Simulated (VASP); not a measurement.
# Cr (Im-3m) in VASP: settings compared

The runs below take Cr through single point, with PBEsol+D3(BJ), PBE, HSE06.

All numbers are computed with VASP 6.6.1; they aren't measurements. Logs are shortened: lines on timing, memory, paths and dates and some standing lists are left out, and cuts for length are marked.

## Step 1: The cell of the first run

It takes space group Im-3m (No. 229, cubic). The conventional cell has a = 2.929 Å, b = 2.929 Å, c = 2.929 Å, α = 90.00°, β = 90.00°, γ = 90.00°. Cr (site symmetry m-3m) has 14 Cr at 2.54 to 2.93 Å within 3.3 Å.

## Step 2: Single point, PBEsol+D3(BJ), collinear spin, zero start

Contents of INCAR:

```
ALGO     = Normal         # electronic algorithm
EDIFF    = 1E-6           # SCF threshold, eV
ENCUT    = 500            # plane-wave cutoff, eV
GGA      = PS             # functional
GGA_COMPAT= False        
ISIF     = 2              # what is computed and relaxed
ISMEAR   = 1              # smearing method
ISPIN    = 2              # spin polarisation
IVDW     = 12             # dispersion correction
LASPH    = True           # aspherical terms in the spheres
LCHARG   = False          # write CHGCAR
LMAXMIX  = 4              # l up to which the mixer works
LORBIT   = 11             # projections on sites
LREAL    = False          # projectors in reciprocal space
LWAVE    = False          # write WAVECAR
MAGMOM   = 0              # initial moments
NBANDS   = 16             # bands
NELM     = 200            # most SCF steps
PREC     = Accurate       # precision mode
SIGMA    = 0.01           # smearing width, eV
```

Contents of KPOINTS:

```
Automatic mesh
0
Gamma
  12 12 12
  0.5 0.5 0.5
```

Contents of POSCAR:

```
Cr
1.0
   -1.4643870850      1.4643870850      1.4643870850
    1.4643870850     -1.4643870850      1.4643870850
    1.4643870850      1.4643870850     -1.4643870850
Cr
1
Direct
    0.0000000000      0.0000000000      0.0000000000
```

Potentials or basis: VASP PAW PBE potentials, release 64 (Cr_pv).

Launch:

```bash
$ cat potpaw_PBE.64/Cr_pv/POTCAR > POTCAR
$ mpirun -np 1 vasp_std > vasp.out
```

OUTCAR:

```text
EDIFF = 1E-6
   ENCUT = 500
   GGA = PS
   ISIF = 2
   ISMEAR = 1
   ISPIN = 2
   IVDW = 12
   LASPH = True
   LORBIT = 11
   LREAL = False
   NELM = 200
   PREC = Accurate
 IVDW          = 12

 ion  position               nearest neighbor table
   1  0.000  0.000  0.000-

  LATTYP: Found a body centered cubic cell.
 ALAT       =     2.9287741700

  Lattice vectors:

 A1 = (  -1.4643870850,   1.4643870850,   1.4643870850)
 A2 = (   1.4643870850,  -1.4643870850,   1.4643870850)
 A3 = (   1.4643870850,   1.4643870850,  -1.4643870850)

Analysis of symmetry for initial positions (statically):
=====================================================================
 Subroutine PRICEL returns:
 Original cell was already a primitive cell.

 Routine SETGRP: Setting up the symmetry group for a
 body centered cubic supercell.

 Subroutine GETGRP returns: Found 48 space group operations
 (whereof 48 operations were pure point group operations)
 out of a pool of 48 trial point group operations.

The static configuration has the point symmetry O_h .

Analysis of symmetry for dynamics (positions and initial velocities):
=====================================================================
 Subroutine PRICEL returns:
 Original cell was already a primitive cell.

 Routine SETGRP: Setting up the symmetry group for a
 body centered cubic supercell.

 Subroutine GETGRP returns: Found 48 space group operations
 (whereof 48 operations were pure point group operations)
 out of a pool of 48 trial point group operations.

The dynamic configuration has the point symmetry O_h .

Analysis of structural, dynamic, and magnetic symmetry:
=====================================================================
 Subroutine PRICEL returns:
 Original cell was already a primitive cell.

 Routine SETGRP: Setting up the symmetry group for a
 body centered cubic supercell.

 Subroutine GETGRP returns: Found 48 space group operations
 (whereof 48 operations were pure point group operations)
 out of a pool of 48 trial point group operations.

The overall configuration has the point symmetry O_h .

 Subroutine INISYM returns: Found 48 space group operations
 (whereof 48 operations are pure point group operations),
[... 103 lines left out ...]
   TEBEG  =    0.0;   TEEND  =   0.0 temperature during run
   PSTRESS=    0.0 pullay stress
   NELECT =      12.0000    total number of electrons
   NUPDOWN=      -1.0000    fix difference up-down
   EMIN   =  10.00;   EMAX   =-10.00  energy-range for DOS
   EFERMI =   0.00;   METHOD = LEGACY
   ISMEAR =     1;   SIGMA  =   0.01  broadening in eV -4-tet -1-fermi 0-gaus
   EFERMI_NEDOS =   21; number of points for ismear=-14 and -15
   IALGO  =     38    algorithm
   IMIX   =      4    mixing-type and parameters
     AMIX     =   0.40;   BMIX     =  1.00
     AMIX_MAG =   1.60;   BMIX_MAG =  1.00
  volume/ion in A,a.u.               =      12.56        84.77
  Fermi-wavevector in a.u.,A,eV,Ry     =   1.612350  3.046900 35.370698  2.599673
  Thomas-Fermi vector in A             =   2.707594
   LORBIT       =     11    0 simple, 1 ext, 2 COOP (PROOUT), +10 PAW based schemes
   GGA     = PS    functional components
   LHFCALC =     F    Hartree Fock is set to
   AEXX    =    0.0000 exact exchange contribution
   IVDW    =    12    specifies the selected vdW correction
   LEPSILON=     F    determine dielectric tensor
   LRPA    =     F    only Hartree local field effects (RPA)
 spin polarized calculation
 Methfessel and Paxton  Order N= 1 SIGMA  =   0.01
  energy-cutoff  :      500.00
  volume of cell :       12.56
 maximum number of plane-waves:       331
   NGX =  9   NGY =  9   NGZ =  9

 number of electron      12.0000009 magnetization      -0.0000000

 number of electron      12.0000009 magnetization       0.0000000

 Free energy of the ion-electron system (eV)
  ---------------------------------------------------
  ext. energy  EPLUGINS =         0.00000000
  ---------------------------------------------------
  free energy    TOTEN  =       -10.10713047 eV

  energy without entropy =      -10.10713856  energy(sigma->0) =      -10.10713317

 E-fermi :   9.7879     XC(G=0): -13.3485

 val. band max:        9.7547222531   @ k =   0.1250   0.0417   0.0417
 cond. band min:       9.7962999762   @ k =  -0.4583   0.4583   0.2917
 fundamental gap:      0.0415777231
 Fermi energy:         9.7878819744

 spin component 1

 k-point     1 :       0.0417    0.0417    0.0417
  band No.  band energies     occupation
      1     -33.0955      1.00000
      2     -33.0245      1.00000
      3     -33.0245      1.00000
      4       2.5256      1.00000
      5       8.7440      1.00000
      6       8.7440      1.00000
[... 435 lines left out ...]
      5       7.5600      1.00000
      6       9.8948     -0.00000
[... 8 lines left out ...]
     15      36.7337      0.00000
     16      39.4569      0.00000

 [... further k-points ...]

 spin component 2

 k-point     1 :       0.0417    0.0417    0.0417
  band No.  band energies     occupation
      1     -33.0955      1.00000
      2     -33.0245      1.00000
      3     -33.0245      1.00000
      4       2.5256      1.00000
      5       8.7440      1.00000
      6       8.7440      1.00000
[... 435 lines left out ...]
      5       7.5600      1.00000
      6       9.8948     -0.00000
[... 8 lines left out ...]
     15      36.7337      0.00000
     16      39.4569      0.00000

 [... further k-points ...]

------------------------ aborting loop because EDIFF is reached ----------------------------------------

 Edisp (eV)   -0.42136

 E8    (eV) :    -0.2817

  FORCE on cell =-STRESS in cart. coord.  units (eV):
  Direction    XX          YY          ZZ          XY          YZ          ZX
  --------------------------------------------------------------------------------------
  -------------------------------------------------------------------------------------
  Total      -2.50789    -2.50789    -2.50789     0.00000     0.00000     0.00000
  in kB    -319.88358  -319.88358  -319.88358     0.00000     0.00000     0.00000
  external pressure =     -319.88 kB  Pullay stress =        0.00 kB

 VOLUME and BASIS-vectors are now :
 -----------------------------------------------------------------------------
  energy-cutoff  :      500.00
  volume of cell :       12.56
      direct lattice vectors                 reciprocal lattice vectors
    -1.464387085  1.464387085  1.464387085     0.000000000  0.341439777  0.341439777
     1.464387085 -1.464387085  1.464387085     0.341439777  0.000000000  0.341439777
     1.464387085  1.464387085 -1.464387085     0.341439777  0.341439777  0.000000000

 POSITION                                       TOTAL-FORCE (eV/Angst)
 -----------------------------------------------------------------------------------
      0.00000      0.00000      0.00000         0.000000     -0.000000      0.000000
 -----------------------------------------------------------------------------------
    total drift:                                0.000000      0.000000      0.000000

  FREE ENERGIE OF THE ION-ELECTRON SYSTEM (eV)
  ---------------------------------------------------
  free  energy   TOTEN  =       -10.5284934276 eV

  energy  without entropy=      -10.5285015196  energy(sigma->0) =      -10.52849612

 total charge

# of ion       s       p       d       tot
------------------------------------------
    1        0.402   6.358   4.124  10.883

 magnetization (x)

# of ion       s       p       d       tot
------------------------------------------
    1       -0.000  -0.000  -0.000  -0.000
```

Wall time 16 s (1 thread of Intel Xeon Platinum 8259CL at 2.50GHz (Skylake/Cascade Lake), shared host); peak memory 0.14 GiB.

Results:

```
Free energy                                           : -10.5285 eV
Pressure                                              : -32.0 GPa
Band gap on the k mesh                                : zero (filled and empty bands overlap)
Net moment                                            : 0.00 μB per cell
Valence electrons inside the program's atomic spheres : Cr 10.88
Dispersion energy per atom                            : -0.421 eV
```

Caveat: the cell stands under tension; an empty level that is flat over the whole mesh can mark a ghost state of the potentials, or a narrow d or f band; no moment was typed at the start, so none could form; the PAW data sets were made with another functional, which shifts forces and pressure a little.

## Step 3: Single point, PBE

This run uses another cell than the first one, of 13.08 Å³/atom.

Contents of INCAR:

```
SYSTEM = Cr
PREC = Accurate
ENCUT = 500
EDIFF = 1E-6
ISMEAR = -1
SIGMA = 0.05
LREAL = .FALSE.
LASPH = .TRUE.
NELM = 120
ALGO = Normal
ISIF = 2
LWAVE = .FALSE.
LCHARG = .TRUE.
GGA = PE
LELF = .TRUE.
LVHAR = .TRUE.
NBANDS = 12
GGA_COMPAT = .FALSE.
```

Contents of KPOINTS:

```
Automatic mesh
0
G
  12 12 12
  0 0 0
```

Contents of POSCAR:

```
Cr
1.0
   -1.4844496776      1.4844496776      1.4844496776
    1.4844496776     -1.4844496776      1.4844496776
    1.4844496776      1.4844496776     -1.4844496776
Cr
1
Direct
    0.0000000000      0.0000000000      0.0000000000
```

Potentials or basis: VASP PAW PBE potentials, release 64 (Cr_pv).

Launch:

```bash
$ cat potpaw_PBE.64/Cr_pv/POTCAR > POTCAR
$ mpirun -np 1 vasp_std > vasp.out
```

Run time: 7.8 s. Hardware: 1 thread of AMD EPYC 7R13 (Zen 3), shared host; peak memory 0.1 GiB.

Results (log left out):

```yaml
Free_energy: -9.3845 eV
Pressure: -25.2 GPa
Band_gap_on_the_k_mesh: zero (bands 6 and 7 overlap by 2.81 eV)
```

Levels at points of the mesh, in eV from the Fermi level:
```
           k point  band 3  band 4  band 5  band 6  band 7  band 8  band 9  band 10
(0.00, 0.00, 0.00)  -42.82   -7.35   -0.72   -0.72   -0.72    1.03    1.03     7.11
(0.50, 0.00, 0.00)  -42.83   -3.80   -2.02    0.90    1.00    1.29    2.42     7.10
(0.50, 0.50, 0.50)  -43.25   -3.56   -3.56    2.09    2.09    2.09    7.10     9.59
```

Caveat: the cell stands under tension; the run has no spin polarisation. Spin polarisation is off, so any magnetic state and its effect on volume and gap are missing.

## Step 4: Single point, PBE, collinear spin, ferromagnetic start

This run uses another cell than the first one, of 13.08 Å³/atom.

Contents of INCAR:

```
SYSTEM = Cr
  PREC = Accurate
  ENCUT = 500
  EDIFF = 1E-6
  ISMEAR = -1
  SIGMA = 0.05
  LREAL = .FALSE.
  LASPH = .TRUE.
  NELM = 200
  ALGO = Normal
  ISIF = 2
  LWAVE = .FALSE.
  LCHARG = .FALSE.
  ISPIN = 2
  MAGMOM = -1.14
  LORBIT = 11
  LMAXMIX = 4
  GGA = PE
  NBANDS = 16
  GGA_COMPAT = .FALSE.
```

KPOINTS is that of step 3.

POSCAR is that of step 3.

Potentials or basis: VASP PAW PBE potentials, release 64 (Cr_pv).

Launch:

```bash
$ cat potpaw_PBE.64/Cr_pv/POTCAR > POTCAR
$ mpirun -np 1 vasp_std > vasp.out
```

OUTCAR:

```text
SYSTEM = Cr
   PREC = Accurate
   ENCUT = 500
   EDIFF = 1E-6
   ISMEAR = -1
   LREAL = .FALSE.
   LASPH = .TRUE.
   NELM = 200
   ISIF = 2
   ISPIN = 2
   LORBIT = 11
   GGA = PE

 ion  position               nearest neighbor table
   1  0.000  0.000  0.000-

  LATTYP: Found a body centered cubic cell.
 ALAT       =     2.9688993552

  Lattice vectors:

 A1 = (  -1.4844496776,   1.4844496776,   1.4844496776)
 A2 = (   1.4844496776,  -1.4844496776,   1.4844496776)
 A3 = (   1.4844496776,   1.4844496776,  -1.4844496776)

Analysis of symmetry for initial positions (statically):
=====================================================================
 Subroutine PRICEL returns:
 Original cell was already a primitive cell.

 Routine SETGRP: Setting up the symmetry group for a
 body centered cubic supercell.

 Subroutine GETGRP returns: Found 48 space group operations
 (whereof 48 operations were pure point group operations)
 out of a pool of 48 trial point group operations.

The static configuration has the point symmetry O_h .

Analysis of symmetry for dynamics (positions and initial velocities):
=====================================================================
[... 187 lines left out ...]
      6       8.5329      1.00000
[... 435 lines left out ...]
      5       7.1656      1.00000
      6       9.0466      0.98450
[... 8 lines left out ...]
     15      38.4246      0.00000
     16      39.7915      0.00000

 [... further k-points ...]

 spin component 2

 k-point     1 :       0.0000    0.0000    0.0000
  band No.  band energies     occupation
      1     -33.5703      1.00000
      2     -33.5703      1.00000
      3     -33.5703      1.00000
      4       1.9047      1.00000
      5       8.5330      1.00000
      6       8.5330      1.00000
[... 435 lines left out ...]
      5       7.1656      1.00000
      6       9.0466      0.98449
[... 8 lines left out ...]
     15      38.4247      0.00000
     16      39.7916      0.00000

 [... further k-points ...]
[... 5 lines left out ...]
  --------------------------------------------------------------------------------------
  -------------------------------------------------------------------------------------
  Total       -2.0564576     -2.0564576     -2.0564576      0.0000000      0.0000000     -0.0000000
  in kB     -251.8105391   -251.8105391   -251.8105391      0.0000000      0.0000000     -0.0000000
  external PRESSURE =    -251.8105391 kB  Pullay stress =       0.0000000 kB

 VOLUME and BASIS-vectors are now :
 -----------------------------------------------------------------------------
  energy-cutoff  :      500.00
  volume of cell :       13.08
      direct lattice vectors                 reciprocal lattice vectors
    -1.484449678  1.484449678  1.484449678     0.000000000  0.336825160  0.336825160
     1.484449678 -1.484449678  1.484449678     0.336825160  0.000000000  0.336825160
     1.484449678  1.484449678 -1.484449678     0.336825160  0.336825160  0.000000000

 POSITION                                       TOTAL-FORCE (eV/Angst)
 -----------------------------------------------------------------------------------
      0.00000      0.00000      0.00000         0.000000      0.000000     -0.000000
 -----------------------------------------------------------------------------------
    total drift:                                0.000000     -0.000000      0.000000

  FREE ENERGIE OF THE ION-ELECTRON SYSTEM (eV)
  ---------------------------------------------------
  free  energy   TOTEN  =        -9.3845239580 eV

  energy  without entropy=       -9.3787655329  energy(sigma->0) =       -9.38164475

 total charge

# of ion       s       p       d       tot
------------------------------------------
    1        0.396   6.328   4.091  10.815

 magnetization (x)

# of ion       s       p       d       tot
------------------------------------------
    1       -0.000   0.000   0.000   0.000
```

It took 19 s on 1 thread of AMD EPYC 7R13 (Zen 3), shared host; peak memory 0.11 GiB.

What came out:

| Property | Result |
| --- | --- |
| Free energy | -9.3845 eV |
| Pressure | -25.2 GPa |
| Band gap on the k mesh | zero (filled and empty bands overlap) |
| Net moment | 0.00 μB per cell |
| Valence electrons inside the program's atomic spheres | Cr 10.81 |

Caveat: the cell stands under tension; the moments typed at the start vanished in this run.

## Step 5: Single point, HSE06, collinear spin, ferromagnetic start

This run uses another cell than the first one, of 13.08 Å³/atom.

POSCAR is that of step 4.

Contents of INCAR.step1:

```
SYSTEM = Cr
PREC = Accurate
ENCUT = 400
EDIFF = 1E-5
ISMEAR = -1
SIGMA = 0.05
LREAL = .False.
LASPH = .True.
NELM = 200
ALGO = Normal
ISIF = 2
LWAVE = .True.
LCHARG = .False.
ISPIN = 2
MAGMOM = 3
LORBIT = 11
LMAXMIX = 4
GGA = PE
NBANDS = 16
GGA_COMPAT = .False.
```

Contents of INCAR.step2:

```
SYSTEM = Cr
PREC = Accurate
ENCUT = 400
EDIFF = 1E-6
ISMEAR = -1
SIGMA = 0.05
LREAL = .False.
LASPH = .True.
NELM = 200
ALGO = Normal
ISIF = 2
LWAVE = .False.
LCHARG = .False.
ISPIN = 2
MAGMOM = 3
LORBIT = 11
LMAXMIX = 4
GGA = PE
LHFCALC = .True.
HFSCREEN = 0.2079
PRECFOCK = Normal
ISTART = 1
NBANDS = 16
GGA_COMPAT = .False.
```

Contents of KPOINTS:

```
Automatic mesh
0
Gamma
  6 6 6
  0 0 0
```

Launch:

```bash
$ cat potpaw_PBE.64/Cr_pv/POTCAR > POTCAR
$ cp INCAR.step1 INCAR
$ mpirun -np 1 vasp_std > vasp.out
$ cp INCAR.step2 INCAR
$ mpirun -np 1 vasp_std > vasp.out
```

It took 48 min on 1 thread of Oxide Virtual Turin-like, shared host; peak memory 0.19 GiB.

Results (log left out):

| Item | Value |
| --- | --- |
| Free energy | -11.4794 eV |
| Pressure | -35.7 GPa |
| Band gap on the k mesh | zero (filled and empty bands overlap) |
| Net moment | 0.00 μB per cell |
| Valence electrons inside the program's atomic spheres | Cr 10.85 |

Levels at points of the mesh, in eV from the Fermi level:
Spin up:
```tsv
k point	band 2	band 3	band 4	band 5	band 6	band 7	band 8	band 9	band 10	band 11
(0.00, 0.00, 0.00)	-46.87	-46.87	-8.88	-1.73	-1.73	-1.73	1.87	1.87	9.07	22.17
(0.50, 0.00, 0.00)	-47.08	-46.85	-5.00	-3.23	0.38	1.54	2.04	2.38	8.73	9.53
(0.50, 0.50, 0.50)	-47.34	-47.34	-4.27	-4.27	2.06	2.06	2.06	9.03	10.04	10.04
```
Spin down:
```
           k point  band 4  band 5  band 6  band 7  band 8  band 9
(0.00, 0.00, 0.00)   -8.88   -1.73   -1.73   -1.73    1.87    1.87
(0.50, 0.00, 0.00)   -5.00   -3.23    0.38    1.54    2.04    2.38
(0.50, 0.50, 0.50)   -4.27   -4.27    2.06    2.06    2.06    9.03
```

Caveat: the k points lie up to 0.50 Å⁻¹ apart, too coarse for converged energies and pressures of a metal; the moments typed at the start vanished in this run; the PAW data sets were made with another functional, which shifts forces and pressure a little.

## Step 6: The runs side by side

| level | spin | cell | k mesh | smearing | gap on the mesh (eV) | pressure (GPa) | moment (μB) |
| --- | --- | --- | --- | --- | --- | --- | --- |
| PBEsol+D3(BJ) | collinear, zero start | a = 2.536 Å, angles 109.5°, 1 atom | 12 × 12 × 12, shifted | methfessel-paxton 0.01 eV | none | -32.0 | 0.00 |
| PBE | off | a = 2.571 Å, angles 109.5°, 1 atom | 12 × 12 × 12 | fermi-dirac 0.05 eV | none | -25.2 | - |
| PBE | collinear, ferromagnetic start | a = 2.571 Å, angles 109.5°, 1 atom | 12 × 12 × 12 | fermi-dirac 0.05 eV | none | -25.2 | 0.00 |

Alike in all rows: task single point; potentials or basis VASP PAW PBE potentials, release 64 (Cr_pv); cutoff (eV) 500.

Caveats: the cell stands under tension; an empty level that is flat over the whole mesh can mark a ghost state of the potentials, or a narrow d or f band (at least some runs); no moment was typed at the start, so none could form (at least some runs); the PAW data sets were made with another functional, which shifts forces and pressure a little (at least some runs); the moments typed at the start vanished in this run (at least some runs).

Absolute energies hang on the potentials; compare differences alone.

The gap in the log of VASP goes by the Fermi energy; the results here count the filled bands.